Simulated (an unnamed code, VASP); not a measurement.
**CuSb: VASP beside the unnamed code**

```
Cu Sb
1.0
     0.00000    2.87114    2.87114
     2.90014   -0.02900    2.90014
     2.90014    2.90014   -0.02900
Cu Sb
1 1
Direct
  0.00000 0.00000 0.00000
  0.25000 0.25000 0.25000
```

Change from the starting cell: strain e4 = -0.02, atoms carried along.

Alike in both runs: task single point; functional r2SCAN; k mesh 10 × 10 × 10; occupations gaussian, width 0.05 eV; no spin polarisation.

|  | VASP | unnamed code |
| --- | --- | --- |
| version | VASP 6.6.1 | unnamed code |
| potentials or method | VASP PAW PBE potentials, release 64 (Cu, Sb) | scalar-relativistic, plane waves, PAW |
| plane-wave cutoff (eV) | 660 | 500 |
| valence electrons in the cell | 16 | 34 |

|  | VASP | unnamed code | unnamed code less VASP |
| --- | --- | --- | --- |
| gap on the k mesh at the Fermi level (eV) | none | none | - |
| pressure (GPa) | 0.1 | 0.0 | -0.02 |
| traceless stress, the component that is largest in VASP (GPa) | 0.97 | 0.98 | +0.005 |
| rms of the force components (eV/Å) | 0.108 | 0.108 | +0.0001 |

VASP's potentials were made for PBE, not for r2SCAN. Atom by atom the forces differ by 0.000 eV/Å (rms over components). A gap of «none» marks a metal or a gap that the smearing closes. The functional is the same, so the differences come from potentials, cutoffs and numerics. VASP's potentials hold 16 valence electrons a cell and the unnamed code's 34, so a difference there can come from the potentials and not from the codes.

Neither program's run includes spin-orbit coupling.

Cost of the runs:

|  | VASP | unnamed code |
| --- | --- | --- |
| wall time | not given | 21 s |
| run on | 1 core | 2 threads |
| processor | virtual AMD Turin | Arm Neoverse V2 |
| launch command | `mpirun -np 1 vasp_std > vasp.out` | `dft run input.yaml --threads 2 --pin off --max-ram 2662MiB --backend cpu --events-out ev --progress --plain --runs-dir out` |

Each time is that of a single run on a shared host, so it is rough. A time includes anything else that the run computed. The unnamed code was a development build.
